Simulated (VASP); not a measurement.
# CdPtC4N4 (P4/mmm) in VASP: single point with PBE

Aim: the single point of CdPtC4N4 with PBE.

All numbers are computed with VASP 6.6.1; they aren't measurements. Logs are shortened: lines on timing, memory, paths and dates and some standing lists are left out, and cuts for length are marked.

### Step 1. The cell of the first run

It takes space group P4/mmm (No. 123, tetragonal). Conventional cell: a = 7.597 Å, b = 7.597 Å, c = 5.227 Å, α = 90.00°, β = 90.00°, γ = 90.00°. Within 2.9 Å of Cd (site symmetry 4/mmm) lie 4 N at 2.23 Å. Pt (site symmetry 4/mmm) has 4 C at 1.98 Å within 2.6 Å. C (site symmetry m2m) has 1 N at 1.17 Å within 1.6 Å. N (site symmetry m2m) has 1 C at 1.17 Å within 1.6 Å.

### Step 2. Single point, PBE

The input, INCAR:

```
SYSTEM = CdPtC4N4
PREC = Accurate ; ENCUT = 520
EDIFF = 1E-6 ; ISMEAR = 0
SIGMA = 0.02 ; LREAL = .FALSE.
LASPH = .TRUE. ; NELM = 100
ALGO = Normal ; ISIF = 2
LWAVE = .FALSE. ; LCHARG = .FALSE.
GGA = PE ; NBANDS = 40
```

The input, KPOINTS:

```
regular mesh
0
G
  4 4 8
  0 0 0
```

The input, POSCAR:

```
CdPtC4N4
1.0
    7.5973135893      0.0000000000      0.0000000000
    0.0000000000      7.5973135893      0.0000000000
    0.0000000000      0.0000000000      5.2270786960
Cd Pt C N
1 1 4 4
Direct
    0.5000000000      0.5000000000      0.0000000000
    0.0000000000      0.0000000000      0.0000000000
    0.1842368830      0.8157631170      0.0000000000
    0.8157631170      0.1842368830      0.0000000000
    0.1842368830      0.1842368830      0.0000000000
    0.8157631170      0.8157631170      0.0000000000
    0.2927602552      0.7072397448      0.0000000000
    0.7072397448      0.2927602552      0.0000000000
    0.2927602552      0.2927602552      0.0000000000
    0.7072397448      0.7072397448      0.0000000000
```

Potentials or basis: VASP PAW PBE potentials, release 64 (Cd, Pt, C, N).

Started as:

```bash
> cat potpaw_PBE.64/Cd/POTCAR potpaw_PBE.64/Pt/POTCAR potpaw_PBE.64/C/POTCAR potpaw_PBE.64/N/POTCAR > POTCAR
> mpirun -np 1 vasp_std > vasp.out
```

OUTCAR:

```text
SYSTEM = CdPtC4N4
   PREC = Accurate
   ENCUT = 520
   EDIFF = 1E-6
   ISMEAR = 0
   LREAL = .FALSE.
   LASPH = .TRUE.
   NELM = 100
   ISIF = 2
   GGA = PE

 ion  position               nearest neighbor table
   1  0.500  0.500  0.000-   7 2.23   8 2.23   9 2.23  10 2.23
   2  0.000  0.000  0.000-   3 1.98   4 1.98   5 1.98   6 1.98
   3  0.184  0.816  0.000-   7 1.17   2 1.98
   4  0.816  0.184  0.000-   8 1.17   2 1.98
   5  0.184  0.184  0.000-   9 1.17   2 1.98
   6  0.816  0.816  0.000-  10 1.17   2 1.98
   7  0.293  0.707  0.000-   3 1.17   1 2.23
   8  0.707  0.293  0.000-   4 1.17   1 2.23
   9  0.293  0.293  0.000-   5 1.17   1 2.23
  10  0.707  0.707  0.000-   6 1.17   1 2.23

  LATTYP: Found a simple tetragonal cell.
 ALAT       =     7.5973135893
 C/A-ratio  =     0.6880167094

  Lattice vectors:

 A1 = (   7.5973135893,   0.0000000000,   0.0000000000)
 A2 = (   0.0000000000,   7.5973135893,   0.0000000000)
 A3 = (   0.0000000000,   0.0000000000,   5.2270786960)

Analysis of symmetry for initial positions (statically):
=====================================================================
 Subroutine PRICEL returns:
 Original cell was already a primitive cell.

 Routine SETGRP: Setting up the symmetry group for a
 simple tetragonal supercell.

 Subroutine GETGRP returns: Found 16 space group operations
 (whereof 16 operations were pure point group operations)
 out of a pool of 16 trial point group operations.

The static configuration has the point symmetry D_4h.

Analysis of symmetry for dynamics (positions and initial velocities):
=====================================================================
 Subroutine PRICEL returns:
 Original cell was already a primitive cell.

 Routine SETGRP: Setting up the symmetry group for a
 simple tetragonal supercell.

 Subroutine GETGRP returns: Found 16 space group operations
 (whereof 16 operations were pure point group operations)
 out of a pool of 16 trial point group operations.

The dynamic configuration has the point symmetry D_4h.

 Subroutine INISYM returns: Found 16 space group operations
 (whereof 16 operations are pure point group operations),
 and found     1 'primitive' translations

----------------------------------------------------------------------------------------

                                     Primitive cell

  volume of cell :     301.7027

  direct lattice vectors                    reciprocal lattice vectors
     7.597313589  0.000000000  0.000000000     0.131625474  0.000000000  0.000000000
     0.000000000  7.597313589  0.000000000     0.000000000  0.131625474  0.000000000
     0.000000000  0.000000000  5.227078696     0.000000000  0.000000000  0.191311449

  length of vectors
     7.597313589  7.597313589  5.227078696     0.131625474  0.131625474  0.191311449

  position of ions in fractional coordinates (direct lattice)
     0.500000000  0.500000000  0.000000000
     0.000000000  0.000000000  0.000000000
     0.184236883  0.815763117  0.000000000
     0.815763117  0.184236883  0.000000000
     0.184236883  0.184236883  0.000000000
     0.815763117  0.815763117  0.000000000
     0.292760255  0.707239745  0.000000000
     0.707239745  0.292760255  0.000000000
     0.292760255  0.292760255  0.000000000
     0.707239745  0.707239745  0.000000000

  ion indices of the primitive-cell ions
   primitive index   ion index
                 1           1
                 2           2
                 3           3
                 4           4
                 5           5
                 6           6
                 7           7
                 8           8
                 9           9
                10          10

----------------------------------------------------------------------------------------

 KPOINTS: regular mesh

Automatic generation of k-mesh.
 Grid dimensions read from file:
 generate k-points for:    4    4    8

 Generating k-lattice:

  Cartesian coordinates                     Fractional coordinates (reciprocal lattice)
     0.032906368  0.000000000  0.000000000     0.250000000  0.000000000  0.000000000
     0.000000000  0.032906368  0.000000000     0.000000000  0.250000000  0.000000000
     0.000000000  0.000000000  0.023913931     0.000000000  0.000000000  0.125000000

  Length of vectors
     0.032906368  0.032906368  0.023913931

  Shift w.r.t. Gamma in fractional coordinates (k-lattice)
     0.000000000  0.000000000  0.000000000

 Subroutine IBZKPT returns following result:
 ===========================================

 Found     30 irreducible k-points:

 Following reciprocal coordinates:
            Coordinates               Weight
  0.000000  0.000000  0.000000      1.000000
  0.250000  0.000000  0.000000      4.000000
  0.500000  0.000000  0.000000      2.000000
  0.250000  0.250000  0.000000      4.000000
  0.500000  0.250000  0.000000      4.000000
  0.500000  0.500000  0.000000      1.000000
[... 16 lines left out ...]
  0.500000  0.250000  0.375000      8.000000
  0.500000  0.500000  0.375000      2.000000
 [... further k-points ...]
   k-points           NKPTS =     30   k-points in BZ     NKDIM =     30   number of bands    NBANDS=     40
   number of dos      NEDOS =    301   number of ions     NIONS =     10
   total plane-waves  NPLWV = 144000
   dimension x,y,z NGX =    60 NGY =   60 NGZ =   40
   dimension x,y,z NGXF=   120 NGYF=  120 NGZF=   80
   ions per type =               1   1   4   4
   NGX,Y,Z   is equivalent  to a cutoff of  13.13, 13.13, 12.72 a.u.
   NGXF,Y,Z  is equivalent  to a cutoff of  26.26, 26.26, 25.44 a.u.
 SYSTEM =  CdPtC4N4
   PREC   = accura    normal or accurate (medium, high low for compatibility)
   ISTART =      0    job   : 0-new  1-cont  2-samecut
   ICHARG =      2    charge: 1-file 2-atom 10-const
   ISPIN  =      1    spin polarized calculation?
   LNONCOLLINEAR =      F non collinear calculations
   LSORBIT =      F    spin-orbit coupling
   LASPH  =      T    aspherical Exc in radial PAW
   ENCUT  =  520.0 eV  38.22 Ry    6.18 a.u.  14.13 14.13  9.72*2*pi/ulx,y,z
   NELM   =    100;   NELMIN=  2; NELMDL= -5     # of ELM steps
   EDIFF  = 0.1E-05   stopping-criterion for ELM
   LREAL  =      F    real-space projection
   EDIFFG = 0.1E-04   stopping-criterion for IOM
   NSW    =      0    number of steps for IOM
   IBRION =     -1    ionic relax: 0-MD 1-quasi-New 2-CG
   NFREE  =      0    steps in history (QN), initial steepest desc. (CG)
   ISIF   =      2    stress and relaxation
   ISYM   =      2    0-nonsym 1-usesym 2-fastsym
   POTIM  = 0.5000    time-step for ionic-motion
   TEBEG  =    0.0;   TEEND  =   0.0 temperature during run
   PSTRESS=    0.0 pullay stress
   NELECT =      58.0000    total number of electrons
   NUPDOWN=      -1.0000    fix difference up-down
   EMIN   =  10.00;   EMAX   =-10.00  energy-range for DOS
   EFERMI =   0.00;   METHOD = LEGACY
   ISMEAR =     0;   SIGMA  =   0.02  broadening in eV -4-tet -1-fermi 0-gaus
   EFERMI_NEDOS =   21; number of points for ismear=-14 and -15
   IALGO  =     38    algorithm
   IMIX   =      4    mixing-type and parameters
     AMIX     =   0.40;   BMIX     =  1.00
     AMIX_MAG =   1.60;   BMIX_MAG =  1.00
  volume/ion in A,a.u.               =      30.17       203.60
  Fermi-wavevector in a.u.,A,eV,Ry     =   0.944839  1.785487 12.146201  0.892721
  Thomas-Fermi vector in A             =   2.072683
   LORBIT       =      0    0 simple, 1 ext, 2 COOP (PROOUT), +10 PAW based schemes
   GGA     = PE    functional components
   LHFCALC =     F    Hartree Fock is set to
   AEXX    =    0.0000 exact exchange contribution
   IVDW    =     0    specifies the selected vdW correction
   LEPSILON=     F    determine dielectric tensor
   LRPA    =     F    only Hartree local field effects (RPA)
 non-spin polarized calculation
 Gauss-broadening in eV      SIGMA  =   0.02
  energy-cutoff  :      520.00
  volume of cell :      301.70
 maximum number of plane-waves:      8152
 NGX is ok and might be reduce to    60

 number of electron      58.0000000 magnetization

 Free energy of the ion-electron system (eV)
  ---------------------------------------------------
  ext. energy  EPLUGINS =         0.00000000
  ---------------------------------------------------
  free energy    TOTEN  =       -74.55744847 eV

  energy without entropy =      -74.55744847  energy(sigma->0) =      -74.55744847

 E-fermi :  -3.4026     XC(G=0):  -5.7707

 val. band max:       -3.5549658528   @ k =   0.5000   0.5000   0.5000
 cond. band min:      -0.3290124919   @ k =   0.0000   0.0000   0.5000
 fundamental gap:      3.2259533609
 Fermi energy:        -3.4026000258

 k-point     1 :       0.0000    0.0000    0.0000
  band No.  band energies     occupation
      1     -19.7912      2.00000
      2     -19.6734      2.00000
      3     -19.6734      2.00000
      4     -19.6436      2.00000
      5     -11.5485      2.00000
      6     -11.2860      2.00000
[... 32 lines left out ...]
     39       3.4279      0.00000
     40       3.9734      0.00000

 k-point     2 :       0.2500    0.0000    0.0000
  band No.  band energies     occupation
      1     -19.7746      2.00000
      2     -19.6911      2.00000
      3     -19.6692      2.00000
      4     -19.6480      2.00000
      5     -11.4279      2.00000
      6     -11.2354      2.00000
[... 32 lines left out ...]
     39       3.5070      0.00000
     40       4.0881      0.00000

 k-point     3 :       0.5000    0.0000    0.0000
  band No.  band energies     occupation
      1     -19.7369      2.00000
      2     -19.7299      2.00000
      3     -19.6607      2.00000
      4     -19.6566      2.00000
      5     -11.1781      2.00000
      6     -11.1697      2.00000
[... 32 lines left out ...]
     39       3.5267      0.00000
     40       3.5690      0.00000

 k-point     4 :       0.2500    0.2500    0.0000
  band No.  band energies     occupation
      1     -19.7607      2.00000
      2     -19.6959      2.00000
      3     -19.6739      2.00000
      4     -19.6533      2.00000
      5     -11.4786      2.00000
      6     -11.0787      2.00000
[... 32 lines left out ...]
     39       3.4384      0.00000
     40       3.7283      0.00000
[... 772 lines left out ...]
     39       3.4419      0.00000
     40       3.8989      0.00000

 k-point    23 :       0.5000    0.2500    0.3750
  band No.  band energies     occupation
      1     -19.7282      2.00000
      2     -19.7228      2.00000
      3     -19.6659      2.00000
      4     -19.6633      2.00000
      5     -11.4831      2.00000
      6     -11.0748      2.00000
[... 32 lines left out ...]
     39       3.6119      0.00000
     40       3.6320      0.00000

 k-point    24 :       0.5000    0.5000    0.3750
  band No.  band energies     occupation
      1     -19.7184      2.00000
      2     -19.7154      2.00000
      3     -19.6734      2.00000
      4     -19.6734      2.00000
      5     -11.5929      2.00000
      6     -11.1437      2.00000
[... 32 lines left out ...]
     39       3.5028      0.00000
     40       3.8233      0.00000

 [... further k-points ...]

------------------------ aborting loop because EDIFF is reached ----------------------------------------

  FORCE on cell =-STRESS in cart. coord.  units (eV):
  Direction    XX          YY          ZZ          XY          YZ          ZX
  --------------------------------------------------------------------------------------
  -------------------------------------------------------------------------------------
  Total        0.9738698      0.9738698     -0.0139132      0.0000000     -0.0000000      0.0000000
  in kB        5.1716880      5.1716880     -0.0738856      0.0000000     -0.0000000      0.0000000
  external PRESSURE =       3.4231635 kB  Pullay stress =       0.0000000 kB

 VOLUME and BASIS-vectors are now :
 -----------------------------------------------------------------------------
  energy-cutoff  :      520.00
  volume of cell :      301.70
      direct lattice vectors                 reciprocal lattice vectors
     7.597313589  0.000000000  0.000000000     0.131625474  0.000000000  0.000000000
     0.000000000  7.597313589  0.000000000     0.000000000  0.131625474  0.000000000
     0.000000000  0.000000000  5.227078696     0.000000000  0.000000000  0.191311449

 POSITION                                       TOTAL-FORCE (eV/Angst)
 -----------------------------------------------------------------------------------
      3.79866      3.79866      0.00000        -0.000000     -0.000000      0.000000
      0.00000      0.00000      0.00000        -0.000000     -0.000000      0.000000
      1.39971      6.19761      0.00000        -0.293681      0.293681      0.000000
      6.19761      1.39971      0.00000         0.293681     -0.293681     -0.000000
      1.39971      1.39971      0.00000        -0.293681     -0.293681     -0.000000
      6.19761      6.19761      0.00000         0.293681      0.293681      0.000000
      2.22419      5.37312      0.00000         0.234674     -0.234674      0.000000
      5.37312      2.22419      0.00000        -0.234674      0.234674     -0.000000
      2.22419      2.22419      0.00000         0.234674      0.234674      0.000000
      5.37312      5.37312      0.00000        -0.234674     -0.234674      0.000000
 -----------------------------------------------------------------------------------
    total drift:                                0.000000      0.000000      0.000000

  FREE ENERGIE OF THE ION-ELECTRON SYSTEM (eV)
  ---------------------------------------------------
  free  energy   TOTEN  =       -74.5574484732 eV

  energy  without entropy=      -74.5574484732  energy(sigma->0) =      -74.55744847
```

It took 6.3 min on 1 thread of Intel Xeon Platinum 8488C (Sapphire Rapids), shared host; peak memory 0.61 GiB.

What came out:

```
Free energy            : -74.5574 eV
Pressure               : 0.3 GPa
Largest force          : 0.415 eV/Å
Band gap on the k mesh : 3.23 eV (least direct gap 3.27 eV)
```

Forces on the atoms (eV/Å):
```
Cd   0.000  0.000  0.000
Pt   0.000  0.000  0.000
C   -0.294  0.294  0.000
C    0.294 -0.294  0.000
C   -0.294 -0.294  0.000
C    0.294  0.294  0.000
N    0.235 -0.235  0.000
N   -0.235  0.235  0.000
N    0.235  0.235  0.000
N   -0.235 -0.235  0.000
```

Caveat: spin-orbit coupling is left out, which moves the levels of the heavy elements. A k mesh can miss the band edges.
